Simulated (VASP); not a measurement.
Write the native input for VASP 6.6.1 that does the following.

| Item | Value |
| --- | --- |
| Task | single point |
| Functional | LDA |
| Potentials or basis | VASP PAW LDA potentials, release 64 (Zn, Se) |
| Cutoff | 500 eV |
| k mesh | 12 × 12 × 12 |
| Occupations | fermi-dirac, width 0.05 eV |
| Spin | no spin polarisation |
| Dipole correction | no |
| Further INCAR settings | ALGO = Normal; EDIFF = 1e-06; NBANDS = 16 |

The structure of ZnSe lies in POSCAR:

```
ZnSe
1.0
    0.0000000000      2.7837590411      2.7837590411
    2.7837590411      0.0000000000      2.7837590411
    2.7837590411      2.7837590411      0.0000000000
Zn Se
1 1
Direct
    0.0000000000      0.0000000000      0.0000000000
    0.7500000000      0.7500000000      0.7500000000
```

One way to write it, as run:

INCAR

```
  PREC = Accurate
  ENCUT = 500
  EDIFF = 1E-6
  ISMEAR = -1
  SIGMA = 0.05
  LREAL = F
  LASPH = T
  NELM = 120
  ALGO = Normal
  ISIF = 2
  LWAVE = F
  LCHARG = F
  NBANDS = 16
  GGA_COMPAT = F
```

KPOINTS

```
Automatic mesh
0
Gamma
  12 12 12
```

Potentials or basis: VASP PAW LDA potentials, release 64 (Zn, Se).

Run with:

```bash
$ cat potpaw_LDA.64/Zn/POTCAR potpaw_LDA.64/Se/POTCAR > POTCAR
$ mpirun -np 1 vasp_std > vasp.out
```

It gave:

- Pressure: 0.4 GPa
- Band gap on the k mesh: 1.29 eV

It took 49 s on 1 thread of Intel(R) Xeon(R) Processor (Emerald Rapids), with other jobs on the host, peak memory 0.18 GiB.
